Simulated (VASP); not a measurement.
K: single point with LDA

The system is K.

```
CELL_PARAMETERS angstrom
-2.52548 2.52548 2.52548
2.52548 -2.52548 2.52548
2.52548 2.52548 -2.52548
ATOMIC_POSITIONS crystal
K 0.00000 0.00000 0.00000
```

```
Program                : VASP 6.6.1
Task                   : single point
Functional             : LDA
Potentials or basis    : VASP PAW LDA potentials, release 64 (K_sv)
Cutoff                 : 500 eV
k mesh                 : 12 × 12 × 12
Occupations            : fermi-dirac, width 0.1 eV
Spin                   : no spin polarisation
Dipole correction      : no
Further INCAR settings : ALGO = Normal; EDIFF = 1e-06; NBANDS = 10
```

The pressure is 0.0 GPa. The band gap on the k mesh is zero (an odd number of electrons rules out a gap without spin polarisation).

Levels at points of the mesh, in eV from the Fermi level:
| k point | band 1 | band 2 | band 3 | band 4 | band 5 | band 6 | band 7 | band 8 |
| --- | --- | --- | --- | --- | --- | --- | --- | --- |
| (0.00, 0.00, 0.00) | -31.74 | -15.41 | -15.41 | -15.41 | -2.36 | 4.28 | 4.28 | 4.28 |
| (0.50, 0.00, 0.00) | -31.73 | -15.52 | -15.44 | -15.41 | 0.40 | 0.81 | 3.11 | 5.01 |
| (0.50, 0.50, 0.50) | -31.72 | -15.49 | -15.49 | -15.49 | 1.60 | 1.60 | 3.83 | 3.83 |

Run time: 19 s on 1 thread of Intel Xeon 8481C (shared host), peak memory 0.17 GiB.
